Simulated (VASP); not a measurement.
Set up this calculation in VASP 6.6.1, as the native input.

| Property | Result |
| --- | --- |
| Task | relaxation of the atoms |
| Functional | PBE |
| Potentials or basis | VASP PAW PBE potentials, release 64 (Al, N, C) |
| Cutoff | 520 eV |
| k mesh | 1 × 1 × 1, shifted |
| Occupations | gaussian, width 0.01 eV |
| Spin | collinear spin |
| Fixed moment | 1 μB |
| Dipole correction | no |
| Further INCAR settings | LREAL = Auto; ALGO = Normal; EDIFF = 1e-07; ISYM = -1; IBRION = 2; EDIFFG = -0.03; NSW = 100 |

The structure of Al16CN15 (a cell with a defect) lies in POSCAR:

```
Al16CN15
1.0
    6.2595139100      0.0000000600      0.0000000000
   -3.1297570100      5.4208980300      0.0000000000
    0.0000000000      0.0000000000     10.0348065900
Al N C
16 15 1
Direct
    0.3333333300      0.1666666700      0.2496176900
    0.1666666700      0.3333333300      0.4996176900
    0.3333333300      0.1666666700      0.7496176900
    0.1666666700      0.3333333300      0.9996176900
    0.3333333300      0.6666666700      0.2496176900
    0.1666666700      0.8333333300      0.4996176900
    0.3333333300      0.6666666700      0.7496176900
    0.1666666700      0.8333333300      0.9996176900
    0.8333333300      0.1666666700      0.2496176900
    0.6666666700      0.3333333300      0.4996176900
    0.8333333300      0.1666666700      0.7496176900
    0.6666666700      0.3333333300      0.9996176900
    0.8333333300      0.6666666700      0.2496176900
    0.6666666700      0.8333333300      0.4996176900
    0.8333333300      0.6666666700      0.7496176900
    0.6666666700      0.8333333300      0.9996176900
    0.3333333300      0.1666666700      0.4403823100
    0.1666666700      0.3333333300      0.1903823100
    0.3333333300      0.1666666700      0.9403823100
    0.1666666700      0.3333333300      0.6903823100
    0.3333333300      0.6666666700      0.4403823100
    0.1666666700      0.8333333300      0.1903823100
    0.3333333300      0.6666666700      0.9403823100
    0.1666666700      0.8333333300      0.6903823100
    0.8333333300      0.1666666700      0.4403823100
    0.6666666700      0.3333333300      0.1903823100
    0.8333333300      0.1666666700      0.9403823100
    0.6666666700      0.3333333300      0.6903823100
    0.6666666700      0.8333333300      0.1903823100
    0.8333333300      0.6666666700      0.9403823100
    0.6666666700      0.8333333300      0.6903823100
    0.8333333300      0.6666666700      0.4403823100
```

The input as run:

INCAR

```
SYSTEM = Al16CN15
ALGO = Normal
EDIFF = 1E-7
EDIFFG = -0.03
ENCUT = 520
GGA = PE
GGA_COMPAT = .FALSE.
IBRION = 2
ISIF = 2
ISMEAR = 0
ISPIN = 2
ISYM = -1
LASPH = .TRUE.
LCHARG = .FALSE.
LORBIT = 11
LREAL = Auto
LWAVE = .FALSE.
MAGMOM = 0 0 0 0 0 0.01 0 0 0 0.01 0 0 0.02 0 0 0 0 0 0 0 0.02 0.01 0.01 0.04 0.03 0.01 0.01 0.06 0.07 0 0 0.38
NELM = 200
NELMIN = 4
NSW = 100
NUPDOWN = 1.0
PREC = Accurate
SIGMA = 0.01
```

KPOINTS

```
explicit points
1
Reciprocal
  0.25000000   0.25000000   0.25000000 1
```

Potentials or basis: VASP PAW PBE potentials, release 64 (Al, N, C).

Command:

```console
$ cat potpaw_PBE.64/Al/POTCAR potpaw_PBE.64/N/POTCAR potpaw_PBE.64/C/POTCAR > POTCAR
$ mpirun -np 1 vasp_std > vasp.out
```

Results of the run:

```
Energy gained by relaxing                             : 6.7 meV/atom
Ionic steps                                           : 24
Pressure after relaxing                               : 1.6 GPa
Largest force after relaxing                          : 0.022 eV/Å
Net moment                                            : 1.00 μB per cell
Site moments                                          : Al -0.00, +0.00, +0.01, +0.02 (each value once); N -0.00, +0.00, +0.02, +0.01, +0.04, +0.05, +0.06 (each value once); C +0.30 μB
Valence electrons inside the program's atomic spheres : Al 0.80, 0.81, 0.83, 0.84 (each value once); N 3.86, 3.84, 3.85, 3.83, 3.82 (each value once); C 2.48
```

Caveat: the total moment is fixed, so each spin has its own Fermi level and the state may be an excited one.

Wall time 33 min on 1 thread of Intel(R) Xeon(R) Platinum 8488C (Sapphire Rapids) (shared host), peak memory 0.61 GiB.
